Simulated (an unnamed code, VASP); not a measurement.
One calculation of InSe, two programs

Contents of INCAR:

```
  PREC = Accurate
  ENCUT = 520
  EDIFF = 1E-6
  ISMEAR = -1
  SIGMA = 0.02
  LREAL = F
  LASPH = T
  NELM = 60
  ALGO = Normal
  ISIF = 2
  LWAVE = F
  LCHARG = T
  GGA = PE
  LELF = T
  LVHAR = T
  NBANDS = 27
```

Contents of KPOINTS:

```
Automatic mesh
0
Gamma
  8 8 8
```

Contents of POSCAR:

```
InSe
1.0
    2.0105578892      1.2174429901      8.4106659677
   -2.0105578892      1.2174429901      8.4106659677
    0.0000000000     -2.4348859802      8.4106659677
In Se
2 2
Direct
   -0.0012073618     -0.0012073618      0.0029399128
    0.1074278592      0.1074278592      0.1185708165
    0.6225739408      0.6225739408      0.6109807082
    0.8272055618      0.8272055618      0.8235085624
```

Input for the unnamed code:

```yaml
crystal:
  lattice:
    - [2.0105578892, 1.2174429901, 8.4106659677]
    - [-2.0105578892, 1.2174429901, 8.4106659677]
    - [0.0, -2.4348859802, 8.4106659677]
  atoms:
    - { symbol: In, position: [-0.0012073618, -0.0012073618, 0.0029399128] }
    - { symbol: In, position: [0.1074278592, 0.1074278592, 0.1185708165] }
    - { symbol: Se, position: [0.6225739408, 0.6225739408, 0.6109807082] }
    - { symbol: Se, position: [0.8272055618, 0.8272055618, 0.8235085624] }
kpoints:
  mp_grid: { grid: [8, 8, 8] }
  band_path:
    path:
      - [0.0, 0.0, 0.0]
      - [-0.5, -0.5, -0.5]
      - [-0.5, -0.1793653847, -0.8206346153]
      - [-0.1793653847, 0.1793653847, -0.5]
      - [0.0, 0.0, -0.5]
      - [0.0, 0.3396826923, -0.3396826923]
      - [-0.3396826923, 0.0, -0.6603173077]
      - [-0.5, 0.0, -0.5]
    npoints: 1
hamiltonian:
  xc: pbe
scf:
  occupations: { method: fermi_dirac, width: 0.02 }
  n_extra_bands: 5
output:
  forces: true
  stress: true
  eigenvalues: true
```

Change from the starting cell: uniaxial_y strain +4.9%.

Alike in both runs: task single point; functional PBE; k mesh 8 × 8 × 8; occupations fermi-dirac, width 0.02 eV; no spin polarisation.

|  | VASP | unnamed code |
| --- | --- | --- |
| version | VASP 6.6.1 | unnamed code |
| potentials or method | VASP PAW PBE potentials, release 64 (In_d, Se) | plane waves, PAW |
| plane-wave cutoff (eV) | 520 | 420 |
| valence electrons in the cell | 38 | 58 |

```csv
,VASP,unnamed code,unnamed code less VASP
pressure (GPa),0.9,0.8,-0.04
"traceless stress, the component that is largest in VASP (GPa)",-1.40,-1.41,-0.005
rms of the force components (eV/Å),0.087,0.080,-0.0077
```

Atom by atom the forces differ by 0.008 eV/Å (rms over components). The functional is the same, so the differences come from potentials, cutoffs and numerics. VASP's potentials hold 38 valence electrons a cell and the unnamed code's 58, so a difference there can come from the potentials and not from the codes.

How long it took:

- unnamed code: 4.4 s of wall time on 4 threads of an AMD EPYC 9R45 (Zen 5), started by `dft run input.yaml --threads 4 --pin off --max-ram 4608MiB --backend cpu --events-out ev --progress --plain --runs-dir out`.

Each run was timed once on a shared host, so it is rough. A run may also have computed things that aren't shown. The unnamed code was a development build. These times show the scale of the cost.
